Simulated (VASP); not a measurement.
# AlN (zincblende type) (F-43m) in VASP: single point with LDA

Aim: the single point of AlN (zincblende type) with LDA.

All numbers are computed with VASP 6.6.1; they aren't measurements. Logs are shortened: lines on timing, memory, paths and dates and some standing lists are left out, and cuts for length are marked.

## (1) The cell of the first run

The structure is cubic, space group F-43m (No. 216). Conventional cell: a = 4.031 Å, b = 4.031 Å, c = 4.031 Å, α = 90.00°, β = 90.00°, γ = 90.00°. Al (site symmetry -43m) has 4 N at 1.75 Å within 2.3 Å. Within 2.3 Å of N (site symmetry -43m) lie 4 Al at 1.75 Å.

## (2) Single point, LDA (8.19 Å³/atom)

The input, POSCAR:

```
AlN
1.0
    0.0000000000      2.0154951942      2.0154951942
    2.0154951942      0.0000000000      2.0154951942
    2.0154951942      2.0154951942      0.0000000000
Al N
1 1
Direct
    0.0000000000      0.0000000000      0.0000000000
    0.2500000000      0.2500000000      0.2500000000
```

The input, INCAR.step1:

```
PREC = Accurate ; ENCUT = 520
EDIFF = 1E-6 ; ISMEAR = -1
SIGMA = 0.1 ; LREAL = False
LASPH = True ; NELM = 120
ALGO = Normal ; ISIF = 2
LWAVE = False ; LCHARG = True
GGA = CA ; NBANDS = 11
GGA_COMPAT = False ; NEDOS = 2001
LORBIT = 11
```

The input, KPOINTS.step1:

```
regular mesh
0
Gamma
  17 17 17
```

The input, INCAR.step2:

```
PREC = Accurate ; ENCUT = 520
EDIFF = 1E-6 ; ISMEAR = -5
SIGMA = 0.1 ; LREAL = False
LASPH = True ; NELM = 120
ALGO = Normal ; ISIF = 2
LWAVE = False ; LCHARG = False
GGA = CA ; LORBIT = 11
NEDOS = 1001 ; ICHARG = 11
GGA_COMPAT = False
```

The input, KPOINTS.step2:

```
regular mesh
0
Gamma
  26 26 26
```

Potentials or basis: VASP PAW LDA potentials, release 64 (Al, N).

Run with:

```sh
cat potpaw_LDA.64/Al/POTCAR potpaw_LDA.64/N/POTCAR > POTCAR
cp INCAR.step1 INCAR
cp KPOINTS.step1 KPOINTS
mpirun -np 1 vasp_std > vasp.out
cp INCAR.step2 INCAR
cp KPOINTS.step2 KPOINTS
mpirun -np 1 vasp_std > vasp.out
```

OUTCAR:

```text
PREC = Accurate
   ENCUT = 520
   EDIFF = 1E-6
   ISMEAR = -5
   LREAL = False
   LASPH = True
   NELM = 120
   ISIF = 2
   GGA = CA
   LORBIT = 11
   ICHARG = 11

 ion  position               nearest neighbor table
   1  0.000  0.000  0.000-   2 1.75   2 1.75   2 1.75   2 1.75
   2  0.250  0.250  0.250-   1 1.75   1 1.75   1 1.75   1 1.75

  LATTYP: Found a face centered cubic cell.
 ALAT       =     4.0309903884

  Lattice vectors:

 A1 = (   0.0000000000,   2.0154951942,   2.0154951942)
 A2 = (   2.0154951942,   0.0000000000,   2.0154951942)
 A3 = (   2.0154951942,   2.0154951942,   0.0000000000)

Analysis of symmetry for initial positions (statically):
=====================================================================
 Subroutine PRICEL returns:
 Original cell was already a primitive cell.

 Routine SETGRP: Setting up the symmetry group for a
 face centered cubic supercell.

 Subroutine GETGRP returns: Found 24 space group operations
 (whereof 24 operations were pure point group operations)
 out of a pool of 48 trial point group operations.

The static configuration has the point symmetry T_d .

Analysis of symmetry for dynamics (positions and initial velocities):
=====================================================================
 Subroutine PRICEL returns:
 Original cell was already a primitive cell.

 Routine SETGRP: Setting up the symmetry group for a
 face centered cubic supercell.

 Subroutine GETGRP returns: Found 24 space group operations
 (whereof 24 operations were pure point group operations)
 out of a pool of 48 trial point group operations.

The dynamic configuration has the point symmetry T_d .

 Subroutine INISYM returns: Found 24 space group operations
 (whereof 24 operations are pure point group operations),
 and found     1 'primitive' translations

----------------------------------------------------------------------------------------

                                     Primitive cell

  volume of cell :      16.3748

  direct lattice vectors                    reciprocal lattice vectors
     0.000000000  2.015495194  2.015495194    -0.248077992  0.248077992  0.248077992
     2.015495194  0.000000000  2.015495194     0.248077992 -0.248077992  0.248077992
     2.015495194  2.015495194  0.000000000     0.248077992  0.248077992 -0.248077992

  length of vectors
     2.850340639  2.850340639  2.850340639     0.429683686  0.429683686  0.429683686

  position of ions in fractional coordinates (direct lattice)
     0.000000000  0.000000000  0.000000000
     0.250000000  0.250000000  0.250000000

  ion indices of the primitive-cell ions
   primitive index   ion index
                 1           1
                 2           2

----------------------------------------------------------------------------------------

 KPOINTS: regular mesh

Automatic generation of k-mesh.
 Grid dimensions read from file:
 generate k-points for:   26   26   26

 Generating k-lattice:

  Cartesian coordinates                     Fractional coordinates (reciprocal lattice)
    -0.009541461  0.009541461  0.009541461     0.038461538  0.000000000  0.000000000
     0.009541461 -0.009541461  0.009541461     0.000000000  0.038461538  0.000000000
     0.009541461  0.009541461 -0.009541461     0.000000000  0.000000000  0.038461538

  Length of vectors
     0.016526296  0.016526296  0.016526296

  Shift w.r.t. Gamma in fractional coordinates (k-lattice)
     0.000000000  0.000000000  0.000000000

 TETIRR: Found   2360 inequivalent tetrahedra from   105456

 Subroutine IBZKPT returns following result:
 ===========================================

 Found    511 irreducible k-points:

 Following reciprocal coordinates:
            Coordinates               Weight
  0.000000  0.000000  0.000000      1.000000
  0.038462  0.000000  0.000000      8.000000
  0.076923  0.000000  0.000000      8.000000
  0.115385  0.000000  0.000000      8.000000
  0.153846  0.000000  0.000000      8.000000
  0.192308  0.000000  0.000000      8.000000
[... 16 lines left out ...]
  0.346154  0.038462  0.000000     24.000000
  0.384615  0.038462  0.000000     24.000000
 [... further k-points ...]
   k-points           NKPTS =    511   k-points in BZ     NKDIM =    511   number of bands    NBANDS=      8
   number of dos      NEDOS =   1001   number of ions     NIONS =      2
   total plane-waves  NPLWV =  13824
   dimension x,y,z NGX =    24 NGY =   24 NGZ =   24
   dimension x,y,z NGXF=    48 NGYF=   48 NGZF=   48
   ions per type =               1   1
   NGX,Y,Z   is equivalent  to a cutoff of  14.00, 14.00, 14.00 a.u.
   NGXF,Y,Z  is equivalent  to a cutoff of  28.00, 28.00, 28.00 a.u.
 SYSTEM =  unknown system
   PREC   = accura    normal or accurate (medium, high low for compatibility)
   ISTART =      0    job   : 0-new  1-cont  2-samecut
   ICHARG =     11    charge: 1-file 2-atom 10-const
   ISPIN  =      1    spin polarized calculation?
   LNONCOLLINEAR =      F non collinear calculations
   LSORBIT =      F    spin-orbit coupling
   LASPH  =      T    aspherical Exc in radial PAW
   ENCUT  =  520.0 eV  38.22 Ry    6.18 a.u.   5.30  5.30  5.30*2*pi/ulx,y,z
   NELM   =    120;   NELMIN=  2; NELMDL=  0     # of ELM steps
   EDIFF  = 0.1E-05   stopping-criterion for ELM
   LREAL  =      F    real-space projection
   EDIFFG = 0.1E-04   stopping-criterion for IOM
   NSW    =      0    number of steps for IOM
   IBRION =     -1    ionic relax: 0-MD 1-quasi-New 2-CG
   NFREE  =      0    steps in history (QN), initial steepest desc. (CG)
   ISIF   =      2    stress and relaxation
   ISYM   =      2    0-nonsym 1-usesym 2-fastsym
   POTIM  = 0.5000    time-step for ionic-motion
   TEBEG  =    0.0;   TEEND  =   0.0 temperature during run
   PSTRESS=    0.0 pullay stress
   NELECT =       8.0000    total number of electrons
   NUPDOWN=      -1.0000    fix difference up-down
   EMIN   =  10.00;   EMAX   =-10.00  energy-range for DOS
   EFERMI =   0.00;   METHOD = LEGACY
   ISMEAR =    -5;   SIGMA  =   0.10  broadening in eV -4-tet -1-fermi 0-gaus
   EFERMI_NEDOS =   21; number of points for ismear=-14 and -15
   IALGO  =     38    algorithm
   IMIX   =      4    mixing-type and parameters
     AMIX     =   0.40;   BMIX     =  1.00
     AMIX_MAG =   1.60;   BMIX_MAG =  1.00
  volume/ion in A,a.u.               =       8.19        55.25
  Fermi-wavevector in a.u.,A,eV,Ry     =   1.289376  2.436568 22.619571  1.662492
  Thomas-Fermi vector in A             =   2.421273
   LORBIT       =     11    0 simple, 1 ext, 2 COOP (PROOUT), +10 PAW based schemes
   GGA     = CA    functional components
   LHFCALC =     F    Hartree Fock is set to
   AEXX    =    0.0000 exact exchange contribution
   IVDW    =     0    specifies the selected vdW correction
   LEPSILON=     F    determine dielectric tensor
   LRPA    =     F    only Hartree local field effects (RPA)
 non-spin polarized calculation
 Fermi weights with tetrahedron method with Bloechl corrections
  energy-cutoff  :      520.00
  volume of cell :       16.37
 maximum number of plane-waves:       459
 NGX is ok and might be reduce to    24

 number of electron       8.0000000 magnetization

 Free energy of the ion-electron system (eV)
  ---------------------------------------------------
  ext. energy  EPLUGINS =         0.00000000
  ---------------------------------------------------
  free energy    TOTEN  =       -15.57406730 eV

  energy without entropy =      -15.57406730  energy(sigma->0) =      -15.57406730

 E-fermi :   8.2573     XC(G=0): -12.3584

 val. band max:        8.2359005099   @ k =  -0.0769   0.0769   0.0000
 cond. band min:      11.5158817442   @ k =   0.5000   0.5000   0.0000
 fundamental gap:      3.2799812343
 Fermi energy:         8.2573151268

 k-point     1 :       0.0000    0.0000    0.0000
  band No.  band energies     occupation
      1      -8.1250      2.00000
      2       8.2264      2.00000
      3       8.2264      2.00000
      4       8.2264      2.00000
      5      14.7934      0.00000
      6      23.1193      0.00000
      7      23.1193      0.00000
      8      23.1193      0.00000

 k-point     2 :       0.0385    0.0000    0.0000
  band No.  band energies     occupation
      1      -8.0959      2.00000
      2       8.0920      2.00000
      3       8.2183      2.00000
      4       8.2183      2.00000
      5      14.8925      0.00000
      6      23.0542      0.00000
      7      23.1509      0.00000
      8      23.1509      0.00000

 k-point     3 :       0.0769    0.0000    0.0000
  band No.  band energies     occupation
      1      -8.0095      2.00000
      2       7.7162      2.00000
      3       8.1947      2.00000
      4       8.1947      2.00000
      5      15.1609      0.00000
      6      22.8699      0.00000
      7      23.2293      0.00000
      8      23.2293      0.00000
[... 210 lines left out ...]
 k-point    23 :       0.3462    0.0385    0.0000
  band No.  band energies     occupation
      1      -6.1974      2.00000
      2       2.9933      2.00000
      3       7.7414      2.00000
      4       7.8488      2.00000
      5      17.3838      0.00000
      6      20.2698      0.00000
      7      21.6302      0.00000
      8      21.6833      0.00000

 k-point    24 :       0.3846    0.0385    0.0000
  band No.  band energies     occupation
      1      -5.8476      2.00000
      2       2.3540      2.00000
      3       7.7115      2.00000
      4       7.7863      2.00000
      5      17.5506      0.00000
      6      19.8993      0.00000
      7      21.3630      0.00000
      8      21.4344      0.00000

 [... further k-points ...]

------------------------ aborting loop because EDIFF is reached ----------------------------------------

  FORCE on cell =-STRESS in cart. coord.  units (eV):
  Direction    XX          YY          ZZ          XY          YZ          ZX
  --------------------------------------------------------------------------------------
  -------------------------------------------------------------------------------------
  Total        7.5624363      7.5624363      7.5624363      0.0000000     -0.0000000      0.0000000
  in kB      739.9408739    739.9408739    739.9408739      0.0000000     -0.0000000      0.0000000
  external PRESSURE =     739.9408739 kB  Pullay stress =       0.0000000 kB

 VOLUME and BASIS-vectors are now :
 -----------------------------------------------------------------------------
  energy-cutoff  :      520.00
  volume of cell :       16.37
      direct lattice vectors                 reciprocal lattice vectors
     0.000000000  2.015495194  2.015495194    -0.248077992  0.248077992  0.248077992
     2.015495194  0.000000000  2.015495194     0.248077992 -0.248077992  0.248077992
     2.015495194  2.015495194  0.000000000     0.248077992  0.248077992 -0.248077992

 POSITION                                       TOTAL-FORCE (eV/Angst)
 -----------------------------------------------------------------------------------
      0.00000      0.00000      0.00000         0.000000     -0.000000     -0.000000
      1.00775      1.00775      1.00775        -0.000000      0.000000      0.000000
 -----------------------------------------------------------------------------------
    total drift:                               -0.000000     -0.000000     -0.000000

  FREE ENERGIE OF THE ION-ELECTRON SYSTEM (eV)
  ---------------------------------------------------
  free  energy   TOTEN  =       -15.5740673037 eV

  energy  without entropy=      -15.5740673037  energy(sigma->0) =      -15.57406730

 total charge

# of ion       s       p       d       tot
------------------------------------------
    1        0.427   0.613   0.000   1.040
    2        1.239   2.812   0.000   4.051
--------------------------------------------------
tot          1.666   3.425   0.000   5.091
```

It took 40 s on 1 thread of Intel Xeon 8481C, shared host; peak memory 0.18 GiB.

Results:

```yaml
Valence_electrons_inside_the_program's_atomic_spheres: Al 1.04; N 4.05
```

Levels at points of the mesh, in eV from the valence-band top:
| k point | band 1 | band 2 | band 3 | band 4 | band 5 | band 6 | band 7 | band 8 |
| --- | --- | --- | --- | --- | --- | --- | --- | --- |
| (0.00, 0.00, 0.00) | -16.36 | -0.01 | -0.01 | -0.01 | 6.56 | 14.88 | 14.88 | 14.88 |
| (0.50, 0.00, 0.00) | -13.43 | -7.02 | -0.50 | -0.50 | 9.56 | 11.47 | 12.51 | 12.51 |
| (0.50, 0.50, 0.00) | -12.51 | -5.78 | -2.04 | -2.04 | 3.28 | 9.89 | 17.44 | 18.63 |
